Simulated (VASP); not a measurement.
AlAs, 2 atoms in the cell. The structure is cubic, space group F-43m (No. 216). Conventional cell: a = 5.678 Å, b = 5.678 Å, c = 5.678 Å, α = 90.00°, β = 90.00°, γ = 90.00°. Al (site symmetry -43m) has 4 As at 2.46 Å within 3.2 Å. Within 3.2 Å of As (site symmetry -43m) lie 4 Al at 2.46 Å. 

- Program: VASP 6.6.1
- Task: single point
- Functional: PBE
- Potentials or basis: VASP PAW PBE potentials, release 64 (Al, As)
- Cutoff: 500 eV
- k mesh: 6 × 6 × 6
- Occupations: gaussian, width 0.01 eV
- Spin: no spin polarisation
- Dipole correction: no
- Further INCAR settings: ALGO = Normal; EDIFF = 1e-06; NBANDS = 11

Potentials or basis: VASP PAW PBE potentials, release 64 (Al, As).

The run is started by

```bash
$ cat potpaw_PBE.64/Al/POTCAR potpaw_PBE.64/As/POTCAR > POTCAR
$ mpirun -np 1 vasp_std > vasp.out
```

Hardware: 1 thread of Intel(R) Xeon(R) 6975P-C (Granite Rapids), with other jobs on the host.

Question: Estimate the wall time of this run.

Answer: Run time: 8.3 s on 1 thread of Intel(R) Xeon(R) 6975P-C (Granite Rapids) (shared host), peak memory 0.16 GiB. Counts: scf iterations 12, k points 16.
